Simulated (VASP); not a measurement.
Here is a VASP 6.6.1 calculation.

INCAR

```
PREC = Accurate
ENCUT = 500
EDIFF = 1E-6
ISMEAR = 1
SIGMA = 0.1
LREAL = False
LASPH = True
NELM = 120
ALGO = Normal
ISIF = 2
LWAVE = False
LCHARG = False
GGA = PE
NBANDS = 16
GGA_COMPAT = False
```

KPOINTS

```
Automatic mesh
0
Gamma
  13 13 13
```

The input POSCAR:

```
AlRu
1.0
    3.0034414113      0.0000000000      0.0000000000
    0.0000000000      3.0034414113      0.0000000000
    0.0000000000      0.0000000000      3.0034414113
Al Ru
1 1
Direct
    0.0000000000      0.0000000000      0.0000000000
    0.5000000000      0.5000000000      0.5000000000
```

Potentials or basis: VASP PAW PBE potentials, release 64 (Al, Ru_pv).

Run with:

```console
$ cat potpaw_PBE.64/Al/POTCAR potpaw_PBE.64/Ru_pv/POTCAR > POTCAR
$ mpirun -np 1 vasp_std > vasp.out
```

Estimate the pressure.

0.0 GPa.

Estimate the band gap on the k mesh.

zero (an odd number of electrons rules out a gap without spin polarisation).

Timing: the PBE single point behind this (2 atoms in its input) needed 29 s of wall time on one MPI rank of Intel Xeon (Emerald Rapids). The host was shared with other jobs, which can slow a run.
